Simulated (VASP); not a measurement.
La3SnC, 5 atoms in the cell. It takes space group Pm-3m (No. 221, cubic). The conventional cell has a = 5.220 Å, b = 5.220 Å, c = 5.220 Å, α = 90.00°, β = 90.00°, γ = 90.00°. Within 3.4 Å of La (site symmetry 4/mmm) lie 2 C at 2.61 Å. Within 4.8 Å of Sn (site symmetry m-3m) lie 12 La at 3.69 Å and 8 C at 4.52 Å. C (site symmetry m-3m) has 6 La at 2.61 Å within 3.4 Å. 

```yaml
Program: VASP 6.6.1
Task: relaxation of volume and atoms at fixed shape
Functional: LDA
Potentials_or_basis: VASP PAW LDA potentials, release 64 (La, Sn_d, C)
Cutoff: 600 eV
k_mesh: 4 × 4 × 4
Occupations: fermi-dirac, width 0.1 eV
Spin: no spin polarisation
Dipole_correction: no
Further_INCAR_settings: ALGO = Normal; EDIFF = 1e-07; IBRION = 2; EDIFFG = -0.005; NSW = 80; ISIF = 8
```

Potentials or basis: VASP PAW LDA potentials, release 64 (La, Sn_d, C).

Run with:

```bash
$ cat potpaw_LDA.64/La/POTCAR potpaw_LDA.64/Sn_d/POTCAR potpaw_LDA.64/C/POTCAR > POTCAR
$ mpirun -np 1 vasp_std > vasp.out
```

Hardware: 1 thread of Intel Xeon 8481C, with other jobs on the host.

Question: Estimate the wall time of this run.

Answer: Wall time 5.5 min on 1 thread of Intel Xeon 8481C (shared host), peak memory 0.26 GiB. Counts: scf iterations 41, k points 10, ion steps 3.
